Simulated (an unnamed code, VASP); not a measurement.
**One calculation of TePb, two programs**

```
Pb Te
1.0
     0.00000    3.08538    3.08538
     3.08538    0.00000    3.08538
     3.08538    3.08538    0.00000
Pb Te
1 1
Direct
  0.00000 0.00000 0.00000
  0.50000 0.50000 0.50000
```

Alike in both runs: task relaxation of cell and atoms; functional PBE; k mesh 11 × 11 × 11; occupations fermi-dirac, width 0.08 eV; no spin polarisation.

|  | VASP | unnamed code |
| --- | --- | --- |
| version | VASP 6.6.1 | unnamed code |
| potentials or method | VASP PAW PBE potentials, release 64 (Pb_d, Te) | PAW with the unnamed code's default frozen-core files, scalar-relativistic |
| plane-wave cutoff (eV) | 600 | 420 |
| valence electrons in the cell | 20 | 30 |

|  | VASP | unnamed code | unnamed code less VASP |
| --- | --- | --- | --- |
| relaxed volume (Å³/atom) | 35.39 | 35.40 | +0.015 |
| relaxed cell length with the largest relative difference (Å) | 4.643 | 4.644 | +0.0006 |

VASP's potentials hold 20 valence electrons a cell and the unnamed code's 30, so a difference there can come from the potentials and not from the codes.

Neither program's run includes spin-orbit coupling. Noted on VASP's run: the volume moved by over 15 %.

Cost of the runs:

- unnamed code: 9.6 s of wall time on 1 thread of an Intel Xeon 6975P-C (Granite Rapids), started by `dft run input.yaml --threads 1 --pin off --max-ram 3584MiB --backend cpu --events-out ev --progress --plain --runs-dir out`.

Each run was timed once on a shared host, so it is rough. The unnamed code's time covers its whole relaxation, of 5 steps. The unnamed code was a development build. These times show the scale of the cost.
